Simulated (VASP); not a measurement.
Wanted: the native input for a VASP 6.6.1 run.

```yaml
Task: single point
Functional: r2SCAN
Potentials_or_basis: VASP PAW PBE potentials, release 64 (Zr_sv)
Cutoff: 520 eV
k_mesh: 8 × 8 × 11
Occupations: fermi-dirac, width 0.05 eV
Spin: collinear spin
Starting_moments: "[1.0, 1.0, 1.0] μB"
Dipole_correction: no
Further_INCAR_settings: ALGO = Normal; EDIFF = 1e-06; NBANDS = 29
```

The system is Zr.

```
CELL_PARAMETERS angstrom
5.10650 0.00000 0.00000
-2.55325 4.42236 0.00000
0.00000 0.00000 3.19600
ATOMIC_POSITIONS crystal
Zr 0.00000 0.00000 0.00000
Zr 0.33333 0.66667 0.50000
Zr 0.66667 0.33333 0.50000
```

This isn't the form of Zr at room conditions, which is hcp.

One way to write it, as run:

POSCAR

```
Zr
1.0
    5.1065004895      0.0000000000      0.0000000000
   -2.5532502448      4.4223591484      0.0000000000
    0.0000000000      0.0000000000      3.1960028502
Zr
3
Direct
    0.0000000000      0.0000000000      1.0000000000
    0.3333333333      0.6666666667      0.5000000000
    0.6666666667      0.3333333333      0.5000000000
```

INCAR.step1

```
SYSTEM = Zr
PREC     = Accurate       ! precision mode
ENCUT    = 520            ! plane-wave cutoff, eV
ISMEAR   = -1             ! smearing method
SIGMA    = 0.05           ! smearing width, eV
LREAL    = .FALSE.        ! projectors in reciprocal space
LASPH    = .TRUE.         ! aspherical terms in the spheres
NELM     = 150            ! most SCF steps
ISPIN    = 2              ! spin polarisation
MAGMOM   = 1 1 1          ! initial moments
LMAXMIX  = 4              ! l up to which the mixer works
NBANDS   = 29             ! bands
GGA      = PE             ! functional
ALGO     = Normal         ! electronic algorithm
EDIFF    = 1E-4           ! SCF threshold, eV
LWAVE    = .TRUE.         ! write WAVECAR
LCHARG   = .FALSE.        ! write CHGCAR
```

INCAR.step2

```
SYSTEM = Zr
PREC     = Accurate       ! precision mode
ENCUT    = 520            ! plane-wave cutoff, eV
EDIFF    = 1E-6           ! SCF threshold, eV
ISMEAR   = -1             ! smearing method
SIGMA    = 0.05           ! smearing width, eV
LREAL    = .FALSE.        ! projectors in reciprocal space
LASPH    = .TRUE.         ! aspherical terms in the spheres
NELM     = 150            ! most SCF steps
ALGO     = Normal         ! electronic algorithm
ISIF     = 2              ! what is computed and relaxed
LWAVE    = .FALSE.        ! write WAVECAR
LCHARG   = .FALSE.        ! write CHGCAR
ISPIN    = 2              ! spin polarisation
MAGMOM   = 1 1 1          ! initial moments
LORBIT   = 11             ! projections on sites
LMAXMIX  = 4              ! l up to which the mixer works
METAGGA  = R2SCAN         ! meta-GGA
LMIXTAU  = .TRUE.       
NBANDS   = 29             ! bands
ISTART   = 1
```

KPOINTS

```
regular mesh
0
G
  8 8 11
  0 0 0
```

Potentials or basis: VASP PAW PBE potentials, release 64 (Zr_sv).

Run with:

```bash
$ cat potpaw_PBE.64/Zr_sv/POTCAR > POTCAR
$ cp INCAR.step1 INCAR
$ mpirun -np 1 vasp_std > vasp.out
$ cp INCAR.step2 INCAR
$ mpirun -np 1 vasp_std > vasp.out
```

Results of the run:

```
Pressure                                              : -3.5 GPa
Band gap on the k mesh                                : zero (filled and empty bands overlap)
Net moment                                            : 0.00 μB per cell
Valence electrons inside the program's atomic spheres : Zr 9.62, 9.81 (each value once)
```

Caveat: the cell stands under tension; the PAW data sets were made with another functional, which shifts forces and pressure a little.

Run time: 24 min on 1 thread of AMD EPYC 7R43 64-Core Processor (Zen 3), with other jobs on the host, peak memory 0.3 GiB.
